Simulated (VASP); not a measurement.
Here is a VASP 6.6.1 calculation.

File INCAR:

```
PREC = Accurate
ENCUT = 500
EDIFF = 1E-6
ISMEAR = 0
SIGMA = 0.01
LREAL = False
LASPH = True
NELM = 120
ALGO = Normal
ISIF = 2
LWAVE = False
LCHARG = False
GGA = CA
NBANDS = 35
GGA_COMPAT = False
```

File KPOINTS:

```
Automatic mesh
0
Gamma
  6 6 2
```

File POSCAR:

```
MoS2
1.0
    3.1221685093      0.0000000000      0.0000000000
   -1.5610842547      2.7038772440      0.0000000000
    0.0000000000      0.0000000000     12.0760599498
Mo S
2 4
Direct
    0.3333333333      0.6666666667      0.2500000000
    0.6666666667      0.3333333333      0.7500000000
    0.3333333333      0.6666666667      0.6212940462
    0.6666666667      0.3333333333      0.1212940462
    0.3333333333      0.6666666667      0.8787059538
    0.6666666667      0.3333333333      0.3787059538
```

Potentials or basis: VASP PAW LDA potentials, release 64 (Mo_sv, S).

Run with:

```sh
$ cat potpaw_LDA.64/Mo_sv/POTCAR potpaw_LDA.64/S/POTCAR > POTCAR
$ mpirun -np 1 vasp_std > vasp.out
```

What does it give for the largest force?

0.018 eV/Å.

Estimate the band gap on the k mesh.

0.74 eV (least direct gap 1.77 eV).

Predict the pressure.

0.1 GPa.

Forces in eV/Å, atoms in the order of the input:
```
Mo   0.000  0.000  0.000
Mo   0.000  0.000  0.000
S    0.000  0.000 -0.018
S    0.000  0.000 -0.018
S    0.000  0.000  0.018
S    0.000  0.000  0.018
```

A k mesh can miss the band edges.

Time and hardware: the LDA single point behind this (6 atoms in its input) needed 23 s of wall time on one MPI rank of Intel Xeon (Emerald Rapids). The host was shared with other jobs.
